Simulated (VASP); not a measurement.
# GaAg2SbS (Cm) in VASP: single point with PBE

Aim: the single point of GaAg2SbS with PBE.

All numbers are computed with VASP 6.6.1; they aren't measurements. Logs are shortened: lines on timing, memory, paths and dates and some standing lists are left out, and cuts for length are marked.

## 1. The cell of the first run

The structure is monoclinic, space group Cm (No. 8). The conventional cell has a = 8.289 Å, b = 3.705 Å, c = 7.267 Å, α = 90.00°, β = 91.94°, γ = 90.00°. Ga (site symmetry m) has 2 S at 2.48 Å and 3 Sb at 2.79 to 2.93 Å within 3.3 Å. Ag (site symmetry m) has 1 S at 2.69 Å and 5 Ag at 2.87 to 3.71 Å and 3 Sb at 2.88 to 2.95 Å and 2 Ga at 3.57 Å within 3.8 Å. Ag (site symmetry m) has 3 S at 2.53 to 2.95 Å and 3 Ag at 2.87 to 2.88 Å and 1 Sb at 2.95 Å within 3.3 Å. Within 3.8 Å of Sb (site symmetry m) lie 3 Ga at 2.79 to 2.93 Å and 4 Ag at 2.88 to 2.95 Å and 1 S at 3.68 Å and 2 Sb at 3.71 Å. Within 3.3 Å of S (site symmetry m) lie 2 Ga at 2.48 Å and 4 Ag at 2.53 to 2.95 Å.

The cell was generated, and may not be a known phase.

## 2. Single point, PBE

INCAR

```
PREC = Accurate
ENCUT = 500
EDIFF = 1E-6
ISMEAR = 0
SIGMA = 0.1
LREAL = F
LASPH = T
NELM = 120
ALGO = Normal
ISIF = 2
LWAVE = F
LCHARG = T
GGA = PE
LELF = T
LVHAR = T
NBANDS = 31
GGA_COMPAT = F
```

KPOINTS

```
Automatic mesh
0
Gamma
  6 6 2
```

POSCAR

```
GaAg2SbS
1.0
    4.1436367853     -1.8526484447      0.0778589801
    4.1436367853      1.8526484447      0.0778589801
    0.1091769044      0.0000000000      7.2662587581
Ga Ag Sb S
1 2 1 1
Direct
    1.0260023249      1.0260023249      1.0328120480
    0.6085747990      0.6085747990      0.4395723358
    0.3015830366      0.3015830366      0.6376429925
    0.3085051247      0.3085051247      0.2315910214
    0.5636116649      0.5636116649      0.8076815823
```

Potentials or basis: VASP PAW PBE potentials, release 64 (Ga_d, Ag, Sb, S).

Launch:

```bash
$ cat potpaw_PBE.64/Ga_d/POTCAR potpaw_PBE.64/Ag/POTCAR potpaw_PBE.64/Sb/POTCAR potpaw_PBE.64/S/POTCAR > POTCAR
$ mpirun -np 1 vasp_std > vasp.out
```

OUTCAR:

```text
PREC = Accurate
   ENCUT = 500
   EDIFF = 1E-6
   ISMEAR = 0
   LREAL = F
   LASPH = T
   NELM = 120
   ISIF = 2
   GGA = PE

 ion  position               nearest neighbor table
   1  0.026  0.026  0.033-   5 2.48   5 2.48   4 2.79   4 2.93   4 2.93
   2  0.609  0.609  0.440-   5 2.69   3 2.87   3 2.87   4 2.88   4 2.88   3 2.88   4 2.95
   3  0.302  0.302  0.638-   5 2.53   2 2.87   2 2.87   2 2.88   5 2.95   5 2.95   4 2.95
   4  0.309  0.309  0.232-   1 2.79   2 2.88   2 2.88   1 2.93   1 2.93   3 2.95   2 2.95
   5  0.564  0.564  0.808-   1 2.48   1 2.48   3 2.53   2 2.69   3 2.95   3 2.95

  LATTYP: Found a base centered monoclinic cell.
 ALAT       =     8.2887364126
 B/A-ratio  =     0.4470279552
 C/A-ratio  =     0.8767414660
 COS(beta)  =    -0.0338054153

  Lattice vectors:

 A1 = (  -4.1436367853,   1.8526484447,  -0.0778589801)
 A2 = (  -4.1436367853,  -1.8526484447,  -0.0778589801)
 A3 = (   0.1091769044,   0.0000000000,   7.2662587581)

Analysis of symmetry for initial positions (statically):
=====================================================================
 Subroutine PRICEL returns:
 Original cell was already a primitive cell.

 Routine SETGRP: Setting up the symmetry group for a
 base centered monoclinic supercell.

 Subroutine GETGRP returns: Found  2 space group operations
 (whereof  2 operations were pure point group operations)
 out of a pool of  4 trial point group operations.

The static configuration has the point symmetry C_1h.

Analysis of symmetry for dynamics (positions and initial velocities):
=====================================================================
 Subroutine PRICEL returns:
 Original cell was already a primitive cell.

 Routine SETGRP: Setting up the symmetry group for a
 base centered monoclinic supercell.

 Subroutine GETGRP returns: Found  2 space group operations
 (whereof  2 operations were pure point group operations)
 out of a pool of  4 trial point group operations.

The dynamic configuration has the point symmetry C_1h.

 Subroutine INISYM returns: Found  2 space group operations
 (whereof  2 operations are pure point group operations),
 and found     1 'primitive' translations

----------------------------------------------------------------------------------------

                                     Primitive cell

  volume of cell :     111.5303

  direct lattice vectors                    reciprocal lattice vectors
     4.143636785 -1.852648445  0.077858980     0.120701024 -0.269883907 -0.001813556
     4.143636785  1.852648445  0.077858980     0.120701024  0.269883907 -0.001813556
     0.109176904  0.000000000  7.266258758    -0.002586657  0.000000000  0.137661269

  length of vectors
     4.539613870  4.539613870  7.267078914     0.295650722  0.295650722  0.137685569

  position of ions in fractional coordinates (direct lattice)
     0.026002325  0.026002325  0.032812048
     0.608574799  0.608574799  0.439572336
     0.301583037  0.301583037  0.637642992
     0.308505125  0.308505125  0.231591021
     0.563611665  0.563611665  0.807681582

  ion indices of the primitive-cell ions
   primitive index   ion index
                 1           1
                 2           2
                 3           3
                 4           4
                 5           5

----------------------------------------------------------------------------------------

 KPOINTS: Automatic mesh

Automatic generation of k-mesh.
 Grid dimensions read from file:
 generate k-points for:    6    6    2

 Generating k-lattice:

  Cartesian coordinates                     Fractional coordinates (reciprocal lattice)
     0.020116837 -0.044980651 -0.000302259     0.166666667  0.000000000  0.000000000
     0.020116837  0.044980651 -0.000302259     0.000000000  0.166666667  0.000000000
    -0.001293328  0.000000000  0.068830635     0.000000000  0.000000000  0.500000000

  Length of vectors
     0.049275120  0.049275120  0.068842784

  Shift w.r.t. Gamma in fractional coordinates (k-lattice)
     0.000000000  0.000000000  0.000000000

 Subroutine IBZKPT returns following result:
 ===========================================

 Found     26 irreducible k-points:

 Following reciprocal coordinates:
            Coordinates               Weight
  0.000000  0.000000  0.000000      1.000000
  0.166667 -0.000000  0.000000      4.000000
  0.333333 -0.000000 -0.000000      4.000000
  0.500000 -0.000000 -0.000000      2.000000
  0.166667  0.166667  0.000000      2.000000
  0.333333  0.166667 -0.000000      4.000000
[... 16 lines left out ...]
  0.333333  0.333333  0.500000      2.000000
  0.500000  0.333333  0.500000      4.000000
 [... further k-points ...]
   k-points           NKPTS =     26   k-points in BZ     NKDIM =     26   number of bands    NBANDS=     31
   number of dos      NEDOS =    301   number of ions     NIONS =      5
   total plane-waves  NPLWV =  69984
   dimension x,y,z NGX =    36 NGY =   36 NGZ =   54
   dimension x,y,z NGXF=    72 NGYF=   72 NGZF=  108
   ions per type =               1   2   1   1
   NGX,Y,Z   is equivalent  to a cutoff of  13.18, 13.18, 12.35 a.u.
   NGXF,Y,Z  is equivalent  to a cutoff of  26.37, 26.37, 24.71 a.u.
 SYSTEM =  unknown system
   PREC   = accura    normal or accurate (medium, high low for compatibility)
   ISTART =      0    job   : 0-new  1-cont  2-samecut
   ICHARG =      2    charge: 1-file 2-atom 10-const
   ISPIN  =      1    spin polarized calculation?
   LNONCOLLINEAR =      F non collinear calculations
   LSORBIT =      F    spin-orbit coupling
   LASPH  =      T    aspherical Exc in radial PAW
   ENCUT  =  500.0 eV  36.75 Ry    6.06 a.u.   8.28  8.28 13.25*2*pi/ulx,y,z
   NELM   =    120;   NELMIN=  2; NELMDL= -5     # of ELM steps
   EDIFF  = 0.1E-05   stopping-criterion for ELM
   LREAL  =      F    real-space projection
   EDIFFG = 0.1E-04   stopping-criterion for IOM
   NSW    =      0    number of steps for IOM
   IBRION =     -1    ionic relax: 0-MD 1-quasi-New 2-CG
   NFREE  =      0    steps in history (QN), initial steepest desc. (CG)
   ISIF   =      2    stress and relaxation
   ISYM   =      2    0-nonsym 1-usesym 2-fastsym
   POTIM  = 0.5000    time-step for ionic-motion
   TEBEG  =    0.0;   TEEND  =   0.0 temperature during run
   PSTRESS=    0.0 pullay stress
   NELECT =      46.0000    total number of electrons
   NUPDOWN=      -1.0000    fix difference up-down
   EMIN   =  10.00;   EMAX   =-10.00  energy-range for DOS
   EFERMI =   0.00;   METHOD = LEGACY
   ISMEAR =     0;   SIGMA  =   0.10  broadening in eV -4-tet -1-fermi 0-gaus
   EFERMI_NEDOS =   21; number of points for ismear=-14 and -15
   IALGO  =     38    algorithm
   IMIX   =      4    mixing-type and parameters
     AMIX     =   0.40;   BMIX     =  1.00
     AMIX_MAG =   1.60;   BMIX_MAG =  1.00
  volume/ion in A,a.u.               =      22.31       150.53
  Fermi-wavevector in a.u.,A,eV,Ry     =   1.218606  2.302830 20.204643  1.484999
  Thomas-Fermi vector in A             =   2.353886
   LORBIT       =      0    0 simple, 1 ext, 2 COOP (PROOUT), +10 PAW based schemes
   GGA     = PE    functional components
   LHFCALC =     F    Hartree Fock is set to
   AEXX    =    0.0000 exact exchange contribution
   IVDW    =     0    specifies the selected vdW correction
   LEPSILON=     F    determine dielectric tensor
   LRPA    =     F    only Hartree local field effects (RPA)
 non-spin polarized calculation
 Gauss-broadening in eV      SIGMA  =   0.10
  energy-cutoff  :      500.00
  volume of cell :      111.53
 maximum number of plane-waves:      2854
 NGX is ok and might be reduce to    36

 number of electron      45.9999996 magnetization

 Free energy of the ion-electron system (eV)
  ---------------------------------------------------
  ext. energy  EPLUGINS =         0.00000000
  ---------------------------------------------------
  free energy    TOTEN  =       -16.86466943 eV

  energy without entropy =      -16.85695244  energy(sigma->0) =      -16.86081093

 E-fermi :   6.1280     XC(G=0): -10.2391

 val. band max:        6.1118536934   @ k =   0.3333   0.3333   0.5000
 cond. band min:       6.1329475137   @ k =   0.1667   0.1667   0.0000
 fundamental gap:      0.0210938203
 Fermi energy:         6.1279736866

 k-point     1 :       0.0000    0.0000    0.0000
  band No.  band energies     occupation
      1      -9.0427      2.00000
      2      -8.9692      2.00000
      3      -8.9458      2.00000
      4      -8.9359      2.00000
      5      -8.9323      2.00000
      6      -7.5444      2.00000
[... 23 lines left out ...]
     30      11.6618      0.00000
     31      12.3410      0.00000

 k-point     2 :       0.1667   -0.0000    0.0000
  band No.  band energies     occupation
      1      -9.0526      2.00000
      2      -8.9764      2.00000
      3      -8.9423      2.00000
      4      -8.9403      2.00000
      5      -8.9280      2.00000
      6      -7.3723      2.00000
[... 23 lines left out ...]
     30      11.6927      0.00000
     31      12.0786      0.00000

 k-point     3 :       0.3333   -0.0000   -0.0000
  band No.  band energies     occupation
      1      -9.0877      2.00000
      2      -8.9725      2.00000
      3      -8.9504      2.00000
      4      -8.9363      2.00000
      5      -8.9149      2.00000
      6      -6.9898      2.00000
[... 23 lines left out ...]
     30      11.7342      0.00000
     31      12.7552      0.00000

 k-point     4 :       0.5000   -0.0000   -0.0000
  band No.  band energies     occupation
      1      -9.1065      2.00000
      2      -8.9706      2.00000
      3      -8.9536      2.00000
      4      -8.9343      2.00000
      5      -8.9061      2.00000
      6      -6.7716      2.00000
[... 23 lines left out ...]
     30      11.5537      0.00000
     31      12.4670      0.00000

 k-point     5 :       0.1667    0.1667    0.0000
  band No.  band energies     occupation
      1      -9.0446      2.00000
      2      -8.9695      2.00000
      3      -8.9458      2.00000
      4      -8.9346      2.00000
      5      -8.9340      2.00000
      6      -7.4881      2.00000
[... 23 lines left out ...]
     30      11.9620      0.00000
     31      12.6683      0.00000
[... 542 lines left out ...]
     30      11.2856      0.00000
     31      12.2801      0.00000

 k-point    22 :      -0.1667    0.1667    0.5000
  band No.  band energies     occupation
      1      -9.0894      2.00000
      2      -8.9695      2.00000
      3      -8.9515      2.00000
      4      -8.9370      2.00000
      5      -8.9146      2.00000
      6      -6.9998      2.00000
[... 23 lines left out ...]
     30      11.1950      0.00000
     31      12.0282      0.00000

 k-point    23 :       0.3333    0.3333    0.5000
  band No.  band energies     occupation
      1      -9.0486      2.00000
      2      -8.9701      2.00000
      3      -8.9465      2.00000
      4      -8.9359      2.00000
      5      -8.9319      2.00000
      6      -7.3578      2.00000
[... 23 lines left out ...]
     30      12.0695      0.00000
     31      12.7883      0.00000

 k-point    24 :       0.5000    0.3333    0.5000
  band No.  band energies     occupation
      1      -9.0541      2.00000
      2      -8.9842      2.00000
      3      -8.9412      2.00000
      4      -8.9367      2.00000
      5      -8.9306      2.00000
      6      -7.1820      2.00000
[... 23 lines left out ...]
     30      12.5059      0.00000
     31      13.2228      0.00000

 [... further k-points ...]

------------------------ aborting loop because EDIFF is reached ----------------------------------------

  FORCE on cell =-STRESS in cart. coord.  units (eV):
  Direction    XX          YY          ZZ          XY          YZ          ZX
  --------------------------------------------------------------------------------------
  -------------------------------------------------------------------------------------
  Total        0.0219254     -0.0089066     -0.0412731      0.0000000      0.0000000     -0.0159889
  in kB        0.3149665     -0.1279466     -0.5929038      0.0000000      0.0000000     -0.2296868
  external PRESSURE =      -0.1352947 kB  Pullay stress =       0.0000000 kB

 VOLUME and BASIS-vectors are now :
 -----------------------------------------------------------------------------
  energy-cutoff  :      500.00
  volume of cell :      111.53
      direct lattice vectors                 reciprocal lattice vectors
     4.143636785 -1.852648445  0.077858980     0.120701024 -0.269883907 -0.001813556
     4.143636785  1.852648445  0.077858980     0.120701024  0.269883907 -0.001813556
     0.109176904  0.000000000  7.266258758    -0.002586657  0.000000000  0.137661269

 POSITION                                       TOTAL-FORCE (eV/Angst)
 -----------------------------------------------------------------------------------
      0.21907      0.00000      0.24247         0.003815      0.000000      0.024547
      5.09142      0.00000      3.28881        -0.003429      0.000000     -0.011496
      2.56892      0.00000      4.68024         0.005622      0.000000     -0.008424
      2.58195      0.00000      1.73084         0.001446      0.000000      0.006514
      4.75898      0.00000      5.95659        -0.007454      0.000000     -0.011143
 -----------------------------------------------------------------------------------
    total drift:                               -0.000870      0.000000      0.000072

  FREE ENERGIE OF THE ION-ELECTRON SYSTEM (eV)
  ---------------------------------------------------
  free  energy   TOTEN  =       -16.8646694335 eV

  energy  without entropy=      -16.8569524351  energy(sigma->0) =      -16.86081093
```

Wall time 2.1 min (1 thread of Intel Xeon 8481C, shared host); peak memory 0.31 GiB.

Results:

| Property | Result |
| --- | --- |
| Free energy | -16.8647 eV |
| Pressure | 0.0 GPa |
| Largest force | 0.025 eV/Å |
| Band gap on the k mesh | zero (bands 23 and 24 overlap by 1.75 eV) |

Forces on the atoms (eV/Å):
```
Ga   0.004  0.000  0.025
Ag  -0.003  0.000 -0.011
Ag   0.006  0.000 -0.008
Sb   0.001  0.000  0.007
S   -0.007  0.000 -0.011
```

Caveat: the k points lie up to 0.43 Å⁻¹ apart, too coarse for converged energies and pressures of a metal; spin-orbit coupling is left out, which moves the levels of the heavy elements.

The gap in the log of VASP goes by the Fermi energy; the results here count the filled bands.